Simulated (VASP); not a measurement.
Wanted: the native input for a VASP 6.6.1 run.

```
Task                   : single point
Functional             : PBE
Potentials or basis    : VASP PAW PBE potentials, release 64 (Si, O)
Cutoff                 : 520 eV
k mesh                 : 2 × 2 × 2
Occupations            : gaussian, width 0.02 eV
Spin                   : no spin polarisation
Dipole correction      : no
Further INCAR settings : ALGO = Normal; EDIFF = 1e-06; NBANDS = 34
```

The structure of SiO2 lies in POSCAR:

```
SiO2
1.0
    4.9414362900      0.0017556296      0.0217624014
   -2.4691977252      4.3969673079     -0.0430083332
    0.0238301798     -0.0406220501      5.6226545931
Si O
3 6
Direct
    0.0157190752      0.4910415530      0.3370872053
    0.5306081036      0.5017423402      0.6810252178
    0.5109991829     -0.0141368192     -0.0003955015
    0.6035022957      0.7895071525      0.8279628815
    0.8008572412      0.5668759062      0.5059419357
    0.7834335528      0.2076855126      0.1690302533
    0.3938299317      0.1880652067      0.8367418213
    0.2088984672      0.4324096912      0.4846871167
    0.2211813280      0.8080763914      0.1666308723
```

These files were run (other wordings do the same):

INCAR

```
SYSTEM = SiO2
ALGO = Normal
EDIFF = 1E-6
ENCUT = 520
GGA = PE
ISIF = 2
ISMEAR = 0
LASPH = .True.
LCHARG = .False.
LREAL = .False.
LWAVE = .False.
NBANDS = 34
NELM = 100
PREC = Accurate
SIGMA = 0.02
```

KPOINTS

```
k-points
0
Gamma
  2 2 2
  0 0 0
```

Potentials or basis: VASP PAW PBE potentials, release 64 (Si, O).

The run is started by

```bash
$ cat potpaw_PBE.64/Si/POTCAR potpaw_PBE.64/O/POTCAR > POTCAR
$ mpirun -np 1 vasp_std > vasp.out
```

It gave:

- Pressure: 11.1 GPa
- Largest force: 14.217 eV/Å
- Band gap on the k mesh: 5.33 eV, indirect (least direct gap 5.49 eV)

Caveat: the k points lie up to 0.73 Å⁻¹ apart; forces of over 1 eV/Å act on the atoms, so gaps and moduli don't describe the material at rest.

It took 19 s on 1 thread of Intel(R) Xeon(R) 6975P-C (Granite Rapids) (shared host), peak memory 0.23 GiB.
